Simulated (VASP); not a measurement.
# AgCl in VASP: single point with PBE

Aim: the single point of AgCl with PBE.

All numbers are computed with VASP 6.6.1; they aren't measurements. Logs are shortened: lines on timing, memory, paths and dates and some standing lists are left out, and cuts for length are marked.

## 1. The cell of the first run

The cell holds a wire or tube with vacuum around it, 4 atoms: a = 11.700 Å, b = 9.300 Å, c = 4.597 Å, α = 90.00°, β = 90.00°, γ = 90.00°.

## 2. Single point, PBE, collinear spin

Contents of INCAR:

```
SYSTEM = AgCl
PREC = Accurate
ENCUT = 520
EDIFF = 1E-6
ISMEAR = 0
SIGMA = 0.05
LREAL = .False.
LASPH = .True.
NELM = 150
ALGO = Normal
ISIF = 2
LWAVE = .False.
LCHARG = .False.
ISPIN = 2
MAGMOM = 0.5 0.5 0.5 0.5
LORBIT = 11
LMAXMIX = 4
GGA = PE
NBANDS = 30
```

Contents of KPOINTS:

```
Automatic mesh
0
Gamma
  1 1 13
  0 0 0
```

Contents of POSCAR:

```
AgCl
1.0
   11.7000000000      0.0000000000      0.0000000000
    0.0000000000      9.3000000000      0.0000000000
    0.0000000000      0.0000000000      4.5965269569
Ag Cl
2 2
Direct
    0.4163616120      0.5000000000      0.0000000000
    0.5836383880      0.5000000000      0.5000000000
    0.3412335816      0.5000000000      0.5000000000
    0.6587664184      0.5000000000      0.0000000000
```

Potentials or basis: VASP PAW PBE potentials, release 64 (Ag, Cl).

Started as:

```bash
$ cat potpaw_PBE.64/Ag/POTCAR potpaw_PBE.64/Cl/POTCAR > POTCAR
$ mpirun -np 1 vasp_std > vasp.out
```

OUTCAR:

```text
SYSTEM = AgCl
   PREC = Accurate
   ENCUT = 520
   EDIFF = 1E-6
   ISMEAR = 0
   LREAL = .False.
   LASPH = .True.
   NELM = 150
   ISIF = 2
   ISPIN = 2
   LORBIT = 11
   GGA = PE

 ion  position               nearest neighbor table
   1  0.416  0.500  0.000-   3 2.46   3 2.46   4 2.84   2 3.02   2 3.02
   2  0.584  0.500  0.500-   4 2.46   4 2.46   3 2.84   1 3.02   1 3.02
   3  0.341  0.500  0.500-   1 2.46   1 2.46   2 2.84
   4  0.659  0.500  0.000-   2 2.46   2 2.46   1 2.84

  LATTYP: Found a simple orthorhombic cell.
 ALAT       =     4.5965269569
 B/A-ratio  =     2.0232667158
 C/A-ratio  =     2.5454000618

  Lattice vectors:

 A1 = (   0.0000000000,   0.0000000000,  -4.5965269569)
 A2 = (   0.0000000000,   9.3000000000,   0.0000000000)
 A3 = (  11.7000000000,   0.0000000000,   0.0000000000)

Analysis of symmetry for initial positions (statically):
=====================================================================
 Subroutine PRICEL returns:
 Original cell was already a primitive cell.

 Routine SETGRP: Setting up the symmetry group for a
 simple orthorhombic supercell.

 Subroutine GETGRP returns: Found  8 space group operations
 (whereof  4 operations were pure point group operations)
 out of a pool of  8 trial point group operations.

The static configuration has the point symmetry C_2v.
 The point group associated with its full space group is D_2h.

Analysis of symmetry for dynamics (positions and initial velocities):
=====================================================================
 Subroutine PRICEL returns:
 Original cell was already a primitive cell.

 Routine SETGRP: Setting up the symmetry group for a
 simple orthorhombic supercell.

 Subroutine GETGRP returns: Found  8 space group operations
 (whereof  4 operations were pure point group operations)
 out of a pool of  8 trial point group operations.

The dynamic configuration has the point symmetry C_2v.
 The point group associated with its full space group is D_2h.

Analysis of structural, dynamic, and magnetic symmetry:
=====================================================================
 Subroutine PRICEL returns:
 Original cell was already a primitive cell.

 Routine SETGRP: Setting up the symmetry group for a
 simple orthorhombic supercell.

 Subroutine GETGRP returns: Found  8 space group operations
 (whereof  4 operations were pure point group operations)
 out of a pool of  8 trial point group operations.

The overall configuration has the point symmetry C_2v.
 The point group associated with its full space group is D_2h.

 Subroutine INISYM returns: Found  8 space group operations
 (whereof  4 operations are pure point group operations),
 and found     1 'primitive' translations

----------------------------------------------------------------------------------------

                                     Primitive cell

  volume of cell :     500.1481

  direct lattice vectors                    reciprocal lattice vectors
    11.700000000  0.000000000  0.000000000     0.085470085  0.000000000  0.000000000
     0.000000000  9.300000000  0.000000000     0.000000000  0.107526882  0.000000000
     0.000000000  0.000000000  4.596526957     0.000000000  0.000000000  0.217555561

  length of vectors
    11.700000000  9.300000000  4.596526957     0.085470085  0.107526882  0.217555561

  position of ions in fractional coordinates (direct lattice)
     0.416361612  0.500000000  0.000000000
     0.583638388  0.500000000  0.500000000
     0.341233582  0.500000000  0.500000000
     0.658766418  0.500000000  0.000000000

  ion indices of the primitive-cell ions
   primitive index   ion index
                 1           1
                 2           2
                 3           3
                 4           4

----------------------------------------------------------------------------------------

 KPOINTS: Automatic mesh

Automatic generation of k-mesh.
 Grid dimensions read from file:
 generate k-points for:    1    1   13

 Generating k-lattice:

  Cartesian coordinates                     Fractional coordinates (reciprocal lattice)
     0.085470085  0.000000000  0.000000000     1.000000000  0.000000000  0.000000000
     0.000000000  0.107526882  0.000000000     0.000000000  1.000000000  0.000000000
     0.000000000  0.000000000  0.016735043     0.000000000  0.000000000  0.076923077

  Length of vectors
     0.085470085  0.107526882  0.016735043

  Shift w.r.t. Gamma in fractional coordinates (k-lattice)
     0.000000000  0.000000000  0.000000000

 Subroutine IBZKPT returns following result:
 ===========================================

 Found      7 irreducible k-points:

 Following reciprocal coordinates:
            Coordinates               Weight
  0.000000  0.000000  0.000000      1.000000
  0.000000  0.000000  0.076923      2.000000
  0.000000  0.000000  0.153846      2.000000
  0.000000  0.000000  0.230769      2.000000
  0.000000  0.000000  0.307692      2.000000
  0.000000  0.000000  0.384615      2.000000
  0.000000  0.000000  0.461538      2.000000
   k-points           NKPTS =      7   k-points in BZ     NKDIM =      7   number of bands    NBANDS=     30
   number of dos      NEDOS =    301   number of ions     NIONS =      4
   total plane-waves  NPLWV = 226800
   dimension x,y,z NGX =    90 NGY =   70 NGZ =   36
   dimension x,y,z NGXF=   180 NGYF=  140 NGZF=   72
   ions per type =               2   2
   NGX,Y,Z   is equivalent  to a cutoff of  12.79, 12.51, 13.02 a.u.
   NGXF,Y,Z  is equivalent  to a cutoff of  25.58, 25.03, 26.04 a.u.
 SYSTEM =  AgCl
   PREC   = accura    normal or accurate (medium, high low for compatibility)
   ISTART =      0    job   : 0-new  1-cont  2-samecut
   ICHARG =      2    charge: 1-file 2-atom 10-const
   ISPIN  =      2    spin polarized calculation?
   LNONCOLLINEAR =      F non collinear calculations
   LSORBIT =      F    spin-orbit coupling
   LASPH  =      T    aspherical Exc in radial PAW
   ENCUT  =  520.0 eV  38.22 Ry    6.18 a.u.  21.75 17.29  8.55*2*pi/ulx,y,z
   NELM   =    150;   NELMIN=  2; NELMDL= -5     # of ELM steps
   EDIFF  = 0.1E-05   stopping-criterion for ELM
   LREAL  =      F    real-space projection
   EDIFFG = 0.1E-04   stopping-criterion for IOM
   NSW    =      0    number of steps for IOM
   IBRION =     -1    ionic relax: 0-MD 1-quasi-New 2-CG
   NFREE  =      0    steps in history (QN), initial steepest desc. (CG)
   ISIF   =      2    stress and relaxation
   ISYM   =      2    0-nonsym 1-usesym 2-fastsym
   POTIM  = 0.5000    time-step for ionic-motion
   TEBEG  =    0.0;   TEEND  =   0.0 temperature during run
   PSTRESS=    0.0 pullay stress
   NELECT =      36.0000    total number of electrons
   NUPDOWN=      -1.0000    fix difference up-down
   EMIN   =  10.00;   EMAX   =-10.00  energy-range for DOS
   EFERMI =   0.00;   METHOD = LEGACY
   ISMEAR =     0;   SIGMA  =   0.05  broadening in eV -4-tet -1-fermi 0-gaus
   EFERMI_NEDOS =   21; number of points for ismear=-14 and -15
   IALGO  =     38    algorithm
   IMIX   =      4    mixing-type and parameters
     AMIX     =   0.40;   BMIX     =  1.00
     AMIX_MAG =   1.60;   BMIX_MAG =  1.00
  volume/ion in A,a.u.               =     125.04       843.79
  Fermi-wavevector in a.u.,A,eV,Ry     =   0.680993  1.286891  6.309726  0.463752
  Thomas-Fermi vector in A             =   1.759646
   LORBIT       =     11    0 simple, 1 ext, 2 COOP (PROOUT), +10 PAW based schemes
   GGA     = PE    functional components
   LHFCALC =     F    Hartree Fock is set to
   AEXX    =    0.0000 exact exchange contribution
   IVDW    =     0    specifies the selected vdW correction
   LEPSILON=     F    determine dielectric tensor
   LRPA    =     F    only Hartree local field effects (RPA)
 spin polarized calculation
 Gauss-broadening in eV      SIGMA  =   0.05
  energy-cutoff  :      520.00
  volume of cell :      500.15
 maximum number of plane-waves:     13513
 NGX is ok and might be reduce to    90

 number of electron      36.0000000 magnetization       0.0000048

 number of electron      36.0000000 magnetization      -0.0000518

 Free energy of the ion-electron system (eV)
  ---------------------------------------------------
  ext. energy  EPLUGINS =         0.00000000
  ---------------------------------------------------
  free energy    TOTEN  =       -10.33695053 eV

  energy without entropy =      -10.33695053  energy(sigma->0) =      -10.33695053

 E-fermi :  -4.2940     XC(G=0):  -2.6786

 val. band max:       -4.5173707017   @ k =   0.0000   0.0000   0.0000
 cond. band min:      -2.3233661313   @ k =   0.0000   0.0000   0.0000
 fundamental gap:      2.1940045704
 Fermi energy:        -4.2939647134

 spin component 1

 k-point     1 :       0.0000    0.0000    0.0000
  band No.  band energies     occupation
      1     -18.7832      1.00000
      2     -18.7071      1.00000
      3      -8.5489      1.00000
      4      -8.5002      1.00000
      5      -8.4277      1.00000
      6      -8.1998      1.00000
[... 22 lines left out ...]
     29       3.5306      0.00000
     30       4.2236      0.00000

 k-point     2 :       0.0000    0.0000    0.0769
  band No.  band energies     occupation
      1     -18.7754      1.00000
      2     -18.7019      1.00000
      3      -8.7284      1.00000
      4      -8.5927      1.00000
      5      -8.2938      1.00000
      6      -7.9979      1.00000
[... 22 lines left out ...]
     29       3.5695      0.00000
     30       4.2443      0.00000

 k-point     3 :       0.0000    0.0000    0.1538
  band No.  band energies     occupation
      1     -18.7537      1.00000
      2     -18.6874      1.00000
      3      -8.9750      1.00000
      4      -8.6766      1.00000
      5      -8.0991      1.00000
      6      -7.6910      1.00000
[... 98 lines left out ...]
      6      -7.7374      1.00000
[... 22 lines left out ...]
     29       4.1142      0.00000
     30       4.3799      0.00000

 k-point     7 :       0.0000    0.0000    0.4615
  band No.  band energies     occupation
      1     -18.6346      1.00000
      2     -18.6262      1.00000
      3      -9.2940      1.00000
      4      -9.1638      1.00000
      5      -7.8560      1.00000
      6      -7.7460      1.00000
[... 22 lines left out ...]
     29       4.2867      0.00000
     30       4.5133      0.00000
 Fermi energy:        -4.2939647134

 spin component 2

 k-point     1 :       0.0000    0.0000    0.0000
  band No.  band energies     occupation
      1     -18.7832      1.00000
      2     -18.7071      1.00000
      3      -8.5489      1.00000
      4      -8.5002      1.00000
      5      -8.4277      1.00000
      6      -8.1998      1.00000
[... 22 lines left out ...]
     29       3.5883      0.00000
     30       4.2236      0.00000

 k-point     2 :       0.0000    0.0000    0.0769
  band No.  band energies     occupation
      1     -18.7754      1.00000
      2     -18.7019      1.00000
      3      -8.7284      1.00000
      4      -8.5927      1.00000
      5      -8.2938      1.00000
      6      -7.9979      1.00000
[... 22 lines left out ...]
     29       3.6268      0.00000
     30       4.2440      0.00000

 k-point     3 :       0.0000    0.0000    0.1538
  band No.  band energies     occupation
      1     -18.7537      1.00000
      2     -18.6874      1.00000
      3      -8.9750      1.00000
      4      -8.6766      1.00000
      5      -8.0991      1.00000
      6      -7.6910      1.00000
[... 121 lines left out ...]
     29       4.1255      0.00000
     30       4.4285      0.00000

 k-point     7 :       0.0000    0.0000    0.4615
  band No.  band energies     occupation
      1     -18.6346      1.00000
      2     -18.6262      1.00000
      3      -9.2940      1.00000
      4      -9.1638      1.00000
      5      -7.8560      1.00000
      6      -7.7460      1.00000
[... 22 lines left out ...]
     29       4.2949      0.00000
     30       4.5317      0.00000

------------------------ aborting loop because EDIFF is reached ----------------------------------------

  FORCE on cell =-STRESS in cart. coord.  units (eV):
  Direction    XX          YY          ZZ          XY          YZ          ZX
  --------------------------------------------------------------------------------------
  -------------------------------------------------------------------------------------
  Total       -0.0890121     -0.0349947     -0.1167300      0.0000000      0.0000000      0.0000000
  in kB       -0.2851420     -0.1121023     -0.3739336      0.0000000      0.0000000      0.0000000
  external PRESSURE =      -0.2570593 kB  Pullay stress =       0.0000000 kB

 VOLUME and BASIS-vectors are now :
 -----------------------------------------------------------------------------
  energy-cutoff  :      520.00
  volume of cell :      500.15
      direct lattice vectors                 reciprocal lattice vectors
    11.700000000  0.000000000  0.000000000     0.085470085  0.000000000  0.000000000
     0.000000000  9.300000000  0.000000000     0.000000000  0.107526882  0.000000000
     0.000000000  0.000000000  4.596526957     0.000000000  0.000000000  0.217555561

 POSITION                                       TOTAL-FORCE (eV/Angst)
 -----------------------------------------------------------------------------------
      4.87143      4.65000      0.00000         0.003409      0.000000      0.000000
      6.82857      4.65000      2.29826        -0.003409      0.000000      0.000000
      3.99243      4.65000      2.29826         0.011461      0.000000      0.000000
      7.70757      4.65000      0.00000        -0.011461      0.000000      0.000000
 -----------------------------------------------------------------------------------
    total drift:                                0.000000     -0.000000      0.000000

  FREE ENERGIE OF THE ION-ELECTRON SYSTEM (eV)
  ---------------------------------------------------
  free  energy   TOTEN  =       -10.3369505307 eV

  energy  without entropy=      -10.3369505307  energy(sigma->0) =      -10.33695053

 total charge

# of ion       s       p       d       tot
------------------------------------------
    1        0.266   0.173   9.324   9.764
    2        0.266   0.173   9.324   9.764
    3        1.594   3.480   0.000   5.073
    4        1.594   3.480   0.000   5.073
--------------------------------------------------
tot          3.719   7.306  18.649  29.674

 magnetization (x)

# of ion       s       p       d       tot
------------------------------------------
    1       -0.000  -0.000   0.000   0.000
    2       -0.000  -0.000   0.000   0.000
    3        0.000   0.000   0.000   0.000
    4        0.000   0.000   0.000   0.000
--------------------------------------------------
tot         -0.000   0.000   0.000   0.000
```

It took 4.9 min on 1 thread of Oxide Virtual Turin-like, shared host; peak memory 0.7 GiB.

What came out:

- Free energy: -10.3370 eV
- Largest force: 0.011 eV/Å
- Band gap on the k mesh: 2.19 eV
- Net moment: 0.00 μB per cell
- Valence electrons inside the program's atomic spheres: Ag 9.76; Cl 5.07

Forces on the atoms (eV/Å):
```
Ag   0.003  0.000  0.000
Ag  -0.003  0.000  0.000
Cl   0.011  0.000  0.000
Cl  -0.011  0.000  0.000
```
